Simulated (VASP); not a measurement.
Set up this calculation in VASP 6.6.1, as the native input.

* Task: single point
* Functional: PBE
* Potentials or basis: VASP PAW PBE potentials, release 64 (Ga_d, P)
* Cutoff: 400 eV
* k mesh: 9 × 9 × 1
* Occupations: gaussian, width 0.02 eV
* Spin: no spin polarisation
* Dipole correction: yes
* Further INCAR settings: ALGO = Normal; EDIFF = 1e-06; NBANDS = 16; NELMDL = -8

The structure of GaP lies in POSCAR:

```
GaP
1.0
    4.0530000000      0.0000000000      0.0000000000
   -2.0265000000      3.5100009615      0.0000000000
    0.0000000000      0.0000000000     28.0000000000
Ga P
1 1
Direct
    0.3333333333      0.6666666667      0.5101964286
    0.6666666667      0.3333333333      0.4898035714
```

These files were run (other wordings do the same):

INCAR

```
SYSTEM = GaP
PREC = Accurate ; ENCUT = 400
EDIFF = 1E-6 ; ISMEAR = 0
SIGMA = 0.02 ; LREAL = .FALSE.
LASPH = .TRUE. ; NELM = 120
ALGO = Normal ; ISIF = 2
LWAVE = .FALSE. ; LCHARG = .FALSE.
LDIPOL = .TRUE. ; IDIPOL = 3
DIPOL = 0.5 0.5 0.500 ; GGA = PE
NBANDS = 16 ; GGA_COMPAT = .FALSE.
NELMDL = -8
```

KPOINTS

```
Automatic mesh
0
G
  9 9 1
  0 0 0
```

Potentials or basis: VASP PAW PBE potentials, release 64 (Ga_d, P).

Command:

```sh
$ cat potpaw_PBE.64/Ga_d/POTCAR potpaw_PBE.64/P/POTCAR > POTCAR
$ mpirun -np 1 vasp_std > vasp.out
```

Results of the run:

| Property | Result |
| --- | --- |
| Largest force | 0.540 eV/Å |
| Band gap on the k mesh | 1.17 eV (least direct gap 1.45 eV) |

Wall time 95 s on 1 thread of Intel Xeon 8481C (shared host), peak memory 0.4 GiB.
